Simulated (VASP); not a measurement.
Write the native input for VASP 6.6.1 that does the following.

* Task: single point
* Functional: PBE
* Potentials or basis: VASP PAW PBE potentials, release 64 (W_sv, Se)
* Cutoff: 520 eV
* k mesh: 12 × 12 × 2
* Occupations: gaussian, width 0.02 eV
* Spin: no spin polarisation
* Dipole correction: no
* Further INCAR settings: ALGO = Normal; EDIFF = 1e-07; NBANDS = 35

The structure of WSe2 lies in POSCAR:

```
WSe2
1.0
    3.3206105747      0.0000000000      0.0000000000
   -1.6603052873      2.8757331137      0.0000000000
    0.0000000000      0.0000000000     15.4951418670
W Se
2 4
Direct
    0.6666666361      0.3333333639      0.7500000000
    0.3333333639      0.6666666361      0.2500000000
    0.3333333029      0.6666666971      0.8583129530
    0.6666666971      0.3333333029      0.3583129530
    0.3333333029      0.6666666971      0.6416870470
    0.6666666971      0.3333333029      0.1416870470
```

This cell differs from its parent crystal: uniaxial strain along c: +3.0 %, then relaxed in part.

These files were run (other wordings do the same):

INCAR

```
ALGO = Normal ; EDIFF = 1E-7
ENCUT = 520 ; GGA = PE
ISIF = 2 ; ISMEAR = 0
LASPH = T ; LCHARG = F
LREAL = F ; LWAVE = F
NBANDS = 35 ; NELM = 60
PREC = Accurate ; SIGMA = 0.02
```

KPOINTS

```
k-points
0
Gamma
  12 12 2
```

Potentials or basis: VASP PAW PBE potentials, release 64 (W_sv, Se).

Run with:

```sh
$ cat potpaw_PBE.64/W_sv/POTCAR potpaw_PBE.64/Se/POTCAR > POTCAR
$ mpirun -np 1 vasp_std > vasp.out
```

Results of the run:

```json
{
  "Pressure": "0.2 GPa",
  "Largest force": "0.044 eV/Å",
  "Band gap on the k mesh": "1.50 eV (least direct gap 1.53 eV)"
}
```

Caveat: the cell differs from its parent crystal (uniaxial strain along c: +3.0 %, then relaxed in part); spin-orbit coupling is left out, which moves the levels of the heavy elements; this functional lacks dispersion, which binds layers or chains, so the pressure and a relaxed spacing across them are unreliable.

Run time: 2 min on 1 thread of Intel(R) Xeon(R) 6975P-C (Granite Rapids) (shared host), peak memory 0.37 GiB.
